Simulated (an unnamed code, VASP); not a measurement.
# CaO in VASP and in the unnamed code

```
Ca O
1.0
     0.00000    2.35574    2.35574
     2.35574    0.00000    2.35574
     2.35574    2.35574    0.00000
Ca O
1 1
Direct
  0.00000 0.00000 0.00000
  0.50000 0.50000 0.50000
```

Alike in both runs: functional LDA; k mesh 8 × 8 × 8; occupations gaussian, width 0.1 eV; no spin polarisation.

The unnamed code relaxed the structure, and its values are those at the end. VASP's run is a single point on that final structure, the one shown.

|  | VASP | unnamed code |
| --- | --- | --- |
| version | VASP 6.6.1 | unnamed code |
| potentials or method | VASP PAW LDA potentials, release 64 (Ca_sv, O), cutoff 600 eV | scalar-relativistic, plane waves, PAW |
| valence electrons in the cell | 16 | 16 |

|  | VASP | unnamed code | unnamed code less VASP |
| --- | --- | --- | --- |
| gap on the k mesh at the Fermi level (eV) | 3.42 | 3.45 | +0.028 |
| least direct gap on the mesh (eV) | 3.78 | 3.81 | +0.029 |
| pressure (GPa) | 0.6 | -0.3 | -0.89 |

LDA's correlation is that of Perdew and Zunger in VASP and of Perdew and Wang (1992) in the unnamed code.

Cost of the runs:

- unnamed code: 1.5 s of wall time on 4 threads of an Arm Neoverse V1, started by `dft run input.yaml --threads 4 --pin off --max-ram 10240MiB --backend cpu --events-out ev --progress --plain --runs-dir out`.

Each time is that of a single run on a shared host, so it is rough. The unnamed code's time covers its whole relaxation, of 5 steps. The unnamed code was a development build. These times show the scale of the cost.
